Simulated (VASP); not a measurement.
Set up this calculation in VASP 6.6.1, as the native input.

| Item | Value |
| --- | --- |
| Task | single point |
| Functional | LDA |
| Potentials or basis | VASP PAW LDA potentials, release 64 (Ti_sv) |
| Cutoff | 520 eV |
| k mesh | 9 × 9 × 4 |
| Occupations | gaussian, width 0.1 eV |
| Spin | no spin polarisation |
| Dipole correction | no |
| Further INCAR settings | ALGO = Normal; EDIFF = 1e-06; NBANDS = 19 |

The structure of Ti lies in POSCAR:

```
Ti
1.0
    2.8670386270      0.0000000000      0.0000000000
   -1.4335193135      2.4829282846      0.0000000000
    0.0000000000      0.0000000000      4.5198682143
Ti
2
Direct
    0.3333333333      0.6666666667      0.2500000000
    0.6666666667      0.3333333333      0.7500000000
```

The input as run:

INCAR

```
PREC     = Accurate       # precision mode
ENCUT    = 520            # plane-wave cutoff, eV
EDIFF    = 1E-6           # SCF threshold, eV
ISMEAR   = 0              # smearing method
SIGMA    = 0.1            # smearing width, eV
LREAL    = F              # projectors in reciprocal space
LASPH    = T              # aspherical terms in the spheres
NELM     = 100            # most SCF steps
ALGO     = Normal         # electronic algorithm
ISIF     = 2              # what is computed and relaxed
LWAVE    = F              # write WAVECAR
LCHARG   = F              # write CHGCAR
NBANDS   = 19             # bands
```

KPOINTS

```
regular mesh
0
Gamma
  9 9 4
```

Potentials or basis: VASP PAW LDA potentials, release 64 (Ti_sv).

Launch:

```bash
$ cat potpaw_LDA.64/Ti_sv/POTCAR > POTCAR
$ mpirun -np 1 vasp_std > vasp.out
```

It gave:

```json
{
  "Pressure": "0.0 GPa",
  "Band gap on the k mesh": "zero (bands 12 and 13 overlap by 0.92 eV)"
}
```

Wall time 28 s on 1 thread of Intel(R) Xeon(R) Platinum 8175M CPU @ 2.50GHz (Skylake/Cascade Lake), on a shared host, peak memory 0.14 GiB.
